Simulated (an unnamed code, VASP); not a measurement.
# Two plane-wave programs on TiAl

The input INCAR:

```
SYSTEM = TiAl
PREC = Accurate
ENCUT = 520
EDIFF = 1E-6
ISMEAR = 0
SIGMA = 0.15
LREAL = .False.
LASPH = .True.
NELM = 100
ALGO = Normal
ISIF = 2
LWAVE = .False.
LCHARG = .False.
NBANDS = 14
```

File KPOINTS:

```
Automatic mesh
0
Gamma
  14 14 14
  0 0 0
```

Contents of POSCAR:

```
TiAl
1.0
    3.1240862282      0.0000000000      0.0000000000
    0.0000000000      3.1240862282      0.0000000000
    0.0000000000      0.0000000000      3.1240862282
Ti Al
1 1
Direct
    0.0000000000      0.0000000000      0.0000000000
    0.5000000000      0.5000000000      0.5000000000
```

Input for the unnamed code:

```yaml
crystal:
  lattice:
    - [3.1240862282, 0.0, 0.0]
    - [0.0, 3.1240862282, 0.0]
    - [0.0, 0.0, 3.1240862282]
  atoms:
    - { symbol: Ti, position: [0.0, 0.0, 0.0] }
    - { symbol: Al, position: [0.5, 0.5, 0.5] }
basis:
  ecutwfc: 520.0
kpoints:
  mp_grid: { grid: [14, 14, 14] }
hamiltonian:
  xc: lda
  pseudopotentials: { kind: paw, paw: { folder: soft_1 } }
scf:
  occupations: { method: gaussian, width: 0.15 }
output:
  forces: true
  stress: true
  eigenvalues: true
```

Alike in both runs: task single point; functional LDA; k mesh 14 × 14 × 14; occupations gaussian, width 0.15 eV; no spin polarisation.

|  | VASP | unnamed code |
| --- | --- | --- |
| version | VASP 6.6.1 | unnamed code |
| potentials or method | VASP PAW LDA potentials, release 64 (Ti_sv, Al), cutoff 520 eV | scalar-relativistic, plane waves, PAW |
| valence electrons in the cell | 15 | 15 |

|  | VASP | unnamed code | unnamed code less VASP |
| --- | --- | --- | --- |
| gap on the k mesh at the Fermi level (eV) | none | none | - |
| pressure (GPa) | 0.2 | 0.0 | -0.19 |

LDA's correlation is that of Perdew and Zunger in VASP and of Perdew and Wang (1992) in the unnamed code. A gap of «none» marks a metal or a gap that the smearing closes.

Time and hardware:

- unnamed code: 0.98 s of wall time on 1 thread of an AMD EPYC 9R45 (Zen 5), started by `dft run input.yaml --threads 1 --pin off --max-ram 2048MiB --backend cpu --events-out ev --progress --plain --runs-dir out`.

Each run was timed once on a host shared with other jobs, which can slow it. A time includes anything else that the run computed. The unnamed code was a development build.
